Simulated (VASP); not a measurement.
Here is a VASP 6.6.1 calculation.

Contents of INCAR:

```
PREC     = Accurate       # precision mode
ENCUT    = 520            # plane-wave cutoff, eV
EDIFF    = 1E-6           # SCF threshold, eV
ISMEAR   = -1             # smearing method
SIGMA    = 0.02           # smearing width, eV
LREAL    = F              # projectors in reciprocal space
LASPH    = T              # aspherical terms in the spheres
NELM     = 80             # most SCF steps
ALGO     = Normal         # electronic algorithm
ISIF     = 2              # what is computed and relaxed
LWAVE    = F              # write WAVECAR
LCHARG   = T              # write CHGCAR
LDIPOL   = T            
IDIPOL   = 3            
DIPOL    = 0.5 0.5 0.303
GGA      = PE             # functional
LELF     = T              # ELF
LVHAR    = T            
LVACPOTAV= T            
NBANDS   = 18             # bands
```

KPOINTS

```
regular mesh
0
Gamma
  12 12 1
```

The input POSCAR:

```
HfO2
1.0
    2.9721009274      0.0000000000      0.0000000000
   -1.4860504637      2.5739149058      0.0000000000
    0.0000000000      0.0000000000     29.6840926408
Hf O
1 2
Direct
    0.3333333333      0.6666666667      0.3031926934
    0.6666666667      0.3333333333      0.3428069087
    0.6666666667      0.3333333333      0.2635784781
```

Potentials or basis: VASP PAW PBE potentials, release 64 (Hf_pv, O).

Run with:

```bash
$ cat potpaw_PBE.64/Hf_pv/POTCAR potpaw_PBE.64/O/POTCAR > POTCAR
$ mpirun -np 1 vasp_std > vasp.out
```

(1) What does it give for the largest force?

(2) What does it give for the band gap on the k mesh?

Results:

(1) 0.337 eV/Å.

(2) 2.26 eV (least direct gap 2.38 eV).

Caveat: the cell differs from its parent crystal (strain -4.0%); spin-orbit coupling is left out, which moves the levels of the heavy elements.

The PBE single point behind this (3 atoms in its input) needed 1.9 min (wall time) on one MPI rank of Intel Xeon Platinum 8488C (Sapphire Rapids). The host was shared, so the time is rough.
